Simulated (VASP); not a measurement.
A run of VASP 6.6.1 is set up as follows.

The input INCAR:

```
SYSTEM = KI
  PREC = Accurate
  ENCUT = 600
  EDIFF = 1E-8
  ISMEAR = 0
  SIGMA = 0.01
  LREAL = .FALSE.
  LASPH = .TRUE.
  NELM = 100
  ALGO = Normal
  ISIF = 3
  LWAVE = .FALSE.
  LCHARG = .FALSE.
  GGA = PS
  NBANDS = 15
  IBRION = 6
  NFREE = 2
  POTIM = 0.015
  NSW = 1
```

The input KPOINTS:

```
regular mesh
0
G
  6 6 6
  0 0 0
```

POSCAR

```
KI
1.0
    0.0000000000      3.0380568200      3.0380568200
    3.0380568200      0.0000000000      3.0380568200
    3.0380568200      3.0380568200      0.0000000000
K I
1 1
Direct
    0.0000000000      0.0000000000      0.0000000000
    0.5000000000      0.5000000000      0.5000000000
```

Potentials or basis: VASP PAW PBE potentials, release 64 (K_sv, I).

Launch:

```console
$ cat potpaw_PBE.64/K_sv/POTCAR potpaw_PBE.64/I/POTCAR > POTCAR
$ mpirun -np 1 vasp_std > vasp.out
```

(1) Estimate the elastic constants C11, C12, C44.

(2) Estimate the Voigt bulk modulus.

(3) Predict the highest phonon frequency at Γ, LO-TO splitting left out.

## Answers

(1) 185, 16, -4 GPa.

(2) 73 GPa.

(3) 221 cm⁻¹.

On the elastic constants: the cell is under a pressure of 15.3 GPa, the mean of the first three numbers on OUTCAR's first "in kB" line. With IBRION = 6, VASP's tables follow a convention in which the nine constants of the upper-left block (C11, C12, …, C33) lack the cell's pressure, while stability, moduli and sound speeds follow from the slopes of stress against strain, which include it. So 15.3 GPa was added to those nine, and the others, such as C44, are unchanged. That makes C11 185 GPa in place of 170, and the Voigt bulk modulus 73 GPa in place of 57.

Caveat: the cell is under stress, which shifts elastic constants; the elastic tensor has a negative eigenvalue, so either the cell is unstable as it stands or the mesh is too thin; the PAW data sets were made with another functional, which shifts forces and pressure a little.

The PBEsol elastic-constant run behind this (2 atoms in its input) took 5.3 min on one MPI rank of Intel Xeon Platinum 8488C (Sapphire Rapids). The host was shared with other jobs.
